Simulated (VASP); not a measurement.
Set up this calculation in VASP 6.6.1, as the native input.

```
Task                   : single point
Functional             : revPBE
Dispersion             : D3(BJ)
Potentials or basis    : VASP PAW PBE potentials, release 64 (O, Hf_pv, C)
Cutoff                 : 520 eV
k mesh                 : 12 × 12 × 1
Occupations            : gaussian, width 0.04 eV
Spin                   : no spin polarisation
Dipole correction      : yes
Further INCAR settings : ALGO = Normal; EDIFF = 1e-06; NBANDS = 26; NELMDL = -8
```

The structure of Hf2CO2 lies in POSCAR:

```
Hf2CO2
1.0
    3.2811215282      0.0000000000      0.0000000000
   -1.6405607641      2.8415345963      0.0000000000
    0.0000000000      0.0000000000     25.9000000000
O Hf C
2 2 1
Direct
    0.3333333333      0.6666666667      0.5242981327
    0.6666666667      0.3333333333      0.7014989436
    0.6666666667      0.3333333333      0.5586390638
    0.3333333333      0.6666666667      0.6652529262
    0.0000000000      0.0000000000      0.6123022766
```

The input as run:

INCAR

```
SYSTEM = Hf2CO2
ALGO = Normal ; DIPOL = 0.5 0.5 0.612
EDIFF = 1E-6 ; ENCUT = 520
GGA = RE ; GGA_COMPAT = .FALSE.
IDIPOL = 3 ; ISIF = 2
ISMEAR = 0 ; IVDW = 12
LASPH = .TRUE. ; LCHARG = .FALSE.
LDIPOL = .TRUE. ; LREAL = .FALSE.
LWAVE = .FALSE. ; NBANDS = 26
NELM = 120 ; NELMDL = -8
PREC = Accurate ; SIGMA = 0.04
```

KPOINTS

```
k-points
0
G
  12 12 1
  0 0 0
```

Potentials or basis: VASP PAW PBE potentials, release 64 (O, Hf_pv, C).

The run is started by

```sh
$ cat potpaw_PBE.64/O/POTCAR potpaw_PBE.64/Hf_pv/POTCAR potpaw_PBE.64/C/POTCAR > POTCAR
$ mpirun -np 1 vasp_std > vasp.out
```

Results of the run:

| Item | Value |
| --- | --- |
| Largest force | 0.739 eV/Å |
| Band gap on the k mesh | 1.08 eV (least direct gap 2.24 eV) |
| Dispersion energy per atom | -0.348 eV |

Caveat: the PAW data sets were made with another functional, which shifts forces and pressure a little; spin-orbit coupling is left out, which moves the levels of the heavy elements.

Wall time 3.9 min on 1 thread of Intel(R) Xeon(R) Processor (Emerald Rapids), with other jobs on the host, peak memory 0.39 GiB.
